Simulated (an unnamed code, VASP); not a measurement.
**TiTe: VASP beside the unnamed code**

INCAR

```
ALGO = Normal
EDIFF = 1E-6
ENCUT = 500
GGA = PE
GGA_COMPAT = F
ISIF = 2
ISMEAR = -1
LASPH = T
LCHARG = F
LREAL = F
LWAVE = F
NBANDS = 16
NELM = 120
PREC = Accurate
SIGMA = 0.05
```

The input KPOINTS:

```
k-points
0
Gamma
  7 7 7
```

POSCAR

```
TiTe
1.0
    3.5820182782      0.0000000000      0.0000000000
    0.0000000000      3.5820182782      0.0000000000
    0.0000000000      0.0000000000      3.5820182782
Ti Te
1 1
Direct
    0.0000000000      0.0000000000      0.0000000000
    0.5000000000      0.5000000000      0.5000000000
```

File input.yaml:

```yaml
crystal:
  lattice:
    - [3.5820182782, 0.0, 0.0]
    - [0.0, 3.5820182782, 0.0]
    - [0.0, 0.0, 3.5820182782]
  atoms:
    - { symbol: Ti, position: [0.0, 0.0, 0.0] }
    - { symbol: Te, position: [0.5, 0.5, 0.5] }
hamiltonian:
  xc: pbe
  pseudopotentials: { kind: paw }
kpoints:
  mp_grid: { grid: [7, 7, 7] }
scf:
  occupations: { method: fermi_dirac, width: 0.05 }
output:
  forces: true
  stress: true
  eigenvalues: true
  write_density: true
  write_potential: true
  elf: true
  volumetric_format: npy
```

Alike in both runs: task single point; functional PBE; k mesh 7 × 7 × 7; occupations fermi-dirac, width 0.05 eV; no spin polarisation.

|  | VASP | unnamed code |
| --- | --- | --- |
| version | VASP 6.6.1 | unnamed code |
| potentials or method | VASP PAW PBE potentials, release 64 (Ti_sv, Te) | unnamed-code PAW |
| plane-wave cutoff (eV) | 500 | 420 |
| valence electrons in the cell | 18 | 28 |

```tsv
	VASP	unnamed code	unnamed code less VASP
gap on the k mesh at the Fermi level (eV)	none	none	-
pressure (GPa)	-9.3	-9.3	-0.01
```

A gap of «none» marks a metal or a gap that the smearing closes. With one functional, cell and mesh, what is left measures potentials, basis and numerics. VASP's potentials hold 18 valence electrons a cell and the unnamed code's 28, so a difference there can come from the potentials and not from the codes.

Neither program's run includes spin-orbit coupling.

How long it took:

|  | VASP | unnamed code |
| --- | --- | --- |
| wall time | not given | 0.86 s |
| run on | 1 core | 2 threads |
| processor | Intel Xeon 8259CL | Arm Neoverse V1 |
| launch command | `mpirun -np 1 vasp_std > vasp.out` | `dft run input.yaml --threads 2 --pin off --max-ram 5632MiB --backend cpu --events-out ev --progress --plain --runs-dir out` |

Each time is that of a single run on a host shared with other jobs, which can slow it. A run may also have computed things that aren't shown. The unnamed code was a development build.
